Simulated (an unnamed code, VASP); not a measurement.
**Two plane-wave programs on CaSe**

```
CELL_PARAMETERS angstrom
4.98057 0.00000 0.00000
-2.49028 4.31330 0.00000
0.00000 0.00000 5.84635
ATOMIC_POSITIONS crystal
Ca 0.33333 0.66667 0.93750
Ca 0.66667 0.33333 0.43750
Se 0.33333 0.66667 0.43750
Se 0.66667 0.33333 0.93750
```

Change from the starting cell: hydrostatic strain -0.5%.

Alike in both runs: task single point; functional PBE; k mesh 6 × 6 × 4; occupations fermi-dirac, width 0.02 eV; no spin polarisation.

```csv
,VASP,unnamed code
version,VASP 6.6.1,unnamed code
potentials or method,"VASP PAW PBE potentials, release 64 (Ca_sv, Se)","plane waves, PAW"
plane-wave cutoff (eV),520,420
valence electrons in the cell,32,52
```

The unnamed code gave:

| Item | Value |
| --- | --- |
| gap on the k mesh at the Fermi level (eV) | 2.42 |
| pressure (GPa) | 1.1 |
| traceless stress, the component that is largest in VASP (GPa) | 0.05 |

What did VASP give for the same quantities?

gap on the k mesh at the Fermi level (eV): 2.41; pressure (GPa): 1.2; traceless stress, the component that is largest in VASP (GPa): 0.07.

VASP's potentials hold 32 valence electrons a cell and the unnamed code's 52, so a difference there can come from the potentials and not from the codes.

Time and hardware:

- unnamed code: 7.5 s of wall time on 2 threads (processor not recorded), started by `dft run input.yaml --threads 2 --pin off --max-ram 2211MiB --backend cpu --events-out ev --progress --plain --runs-dir out`.

Each time is that of a single run on a host shared with other jobs, which can slow it. A run may also have computed things that aren't shown. The unnamed code was a development build. These times show the scale of the cost.
